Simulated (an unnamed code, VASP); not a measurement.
## BaSi3 in VASP and in the unnamed code

```xyz
4
Lattice="4.5164 -0.0013 -0.0337 -0.0013 4.4532 0.0070 -0.0337 0.0070 4.4023" Properties=species:S:1:pos:R:3 pbc="T T T"
Ba    0.0048   -0.0216    0.0025
Si   -0.0449    2.2656    2.2088
Si    2.2668    2.2187   -0.0121
Si    2.2547   -0.0040    2.1764
```

Change from the starting cell: all atoms moved at random (sigma 0.03 Å), cell strained at random (1 %).

Alike in both runs: task single point; functional PBE; k mesh 8 × 8 × 8; occupations gaussian, width 0.05 eV; no spin polarisation.

|  | VASP | unnamed code |
| --- | --- | --- |
| version | VASP 6.6.1 | unnamed code |
| potentials or method | VASP PAW PBE potentials, release 64 (Ba_sv, Si), cutoff 520 eV | scalar-relativistic, plane waves, PAW |
| valence electrons in the cell | 22 | 22 |

|  | VASP | unnamed code | unnamed code less VASP |
| --- | --- | --- | --- |
| gap on the k mesh at the Fermi level (eV) | none | none | - |
| pressure (GPa) | 2.0 | 1.1 | -0.88 |
| traceless stress, the component that is largest in VASP (GPa) | -1.13 | -1.13 | +0.003 |
| rms of the force components (eV/Å) | 0.142 | 0.136 | -0.0061 |

Atom by atom the forces differ by 0.008 eV/Å (rms over components). A gap of «none» marks a metal or a gap that the smearing closes.

Neither program's run includes spin-orbit coupling.

Run times:

- unnamed code: 13 s of wall time on 2 threads of an Arm Neoverse V2, started by `dft run input.yaml --threads 2 --pin off --max-ram 2662MiB --backend cpu --events-out ev --progress --plain --runs-dir out`.

Each run was timed once on a host shared with other jobs, which can slow it. A run may also have computed things that aren't shown. The unnamed code was a development build.
